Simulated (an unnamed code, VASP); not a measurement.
## TaSi6: VASP beside the unnamed code

Contents of INCAR:

```
SYSTEM = TaSi6
PREC = Accurate
ENCUT = 600
EDIFF = 1E-6
ISMEAR = 0
SIGMA = 0.1
LREAL = .False.
LASPH = .True.
NELM = 60
ALGO = Normal
ISIF = 3
LWAVE = .False.
LCHARG = .False.
GGA = PE
IBRION = 2
NSW = 90
EDIFFG = -0.04
```

The input KPOINTS:

```
Automatic mesh
0
Gamma
  4 4 4
  0 0 0
```

File POSCAR:

```
TaSi6
1.0
    4.6464431300      0.0000000000      0.0000000000
    0.0000000000      4.6464431300      0.0000000000
    0.0000000000      0.0000000000      4.6464431300
Ta Si
1 6
Direct
    0.0000000000      0.0000000000      0.0000000000
    0.1975000100      0.5000000000      0.5000000000
    0.5000000000      0.1975000100      0.5000000000
    0.8024999900      0.5000000000      0.5000000000
    0.5000000000      0.8024999900      0.5000000000
    0.5000000000      0.5000000000      0.1975000100
    0.5000000000      0.5000000000      0.8024999900
```

Input for the unnamed code:

```yaml
crystal:
  lattice:
    - [4.64644313, 0.0, 0.0]
    - [0.0, 4.64644313, 0.0]
    - [0.0, 0.0, 4.64644313]
  atoms:
    - { symbol: Ta, position: [0.0, 0.0, 0.0] }
    - { symbol: Si, position: [0.19750001, 0.5, 0.5] }
    - { symbol: Si, position: [0.5, 0.19750001, 0.5] }
    - { symbol: Si, position: [0.80249999, 0.5, 0.5] }
    - { symbol: Si, position: [0.5, 0.80249999, 0.5] }
    - { symbol: Si, position: [0.5, 0.5, 0.19750001] }
    - { symbol: Si, position: [0.5, 0.5, 0.80249999] }
basis:
  ecutwfc: 420
kpoints:
  mp_grid: { grid: [4, 4, 4] }
hamiltonian:
  xc: pbe
scf:
  occupations: { method: gaussian, width: 0.1 }
  lower_state_search: "off"
output:
  forces: true
  stress: true
  eigenvalues: true
relax:
  adjacent_minimum: "off"
  f_tol: 0.04
  max_steps: 70
  cell: { stress_tol: 0.4 }
```

Change from the starting cell: species swapped into the LaB6 type (Pm-3m, No. 221).

Alike in both runs: task relaxation of cell and atoms; functional PBE; k mesh 4 × 4 × 4; occupations gaussian, width 0.1 eV; no spin polarisation.

```csv
,VASP,unnamed code
version,VASP 6.6.1,unnamed code
potentials or method,"VASP PAW PBE potentials, release 64 (Ta_pv, Si), cutoff 600 eV","scalar-relativistic, plane waves, PAW"
valence electrons in the cell,35,37
```

|  | VASP | unnamed code | unnamed code less VASP |
| --- | --- | --- | --- |
| gap on the k mesh at the Fermi level, each at its own relaxed structure (eV) | none | none | - |
| relaxed volume (Å³/atom) | 25.85 | 25.92 | +0.066 |
| relaxed length of the cell vector where the two differ most in proportion (Å) | 5.656 | 5.661 | +0.0048 |

A gap of «none» marks a metal or a gap that the smearing closes. VASP's potentials hold 35 valence electrons a cell and the unnamed code's 37, so a difference there can come from the potentials and not from the codes.

Spin-orbit coupling is off throughout. Noted on VASP's run: the volume moved by over 15 %.

Cost of the runs:

- unnamed code: 22 s of wall time on 1 thread of an Arm Neoverse V2, started by `dft run input.yaml --threads 1 --pin off --max-ram 2048MiB --backend cpu --events-out ev --progress --plain --runs-dir out`.

Each run was timed once on a shared host, so it is rough. The unnamed code's time covers its whole relaxation, of 10 steps. The unnamed code was a development build.
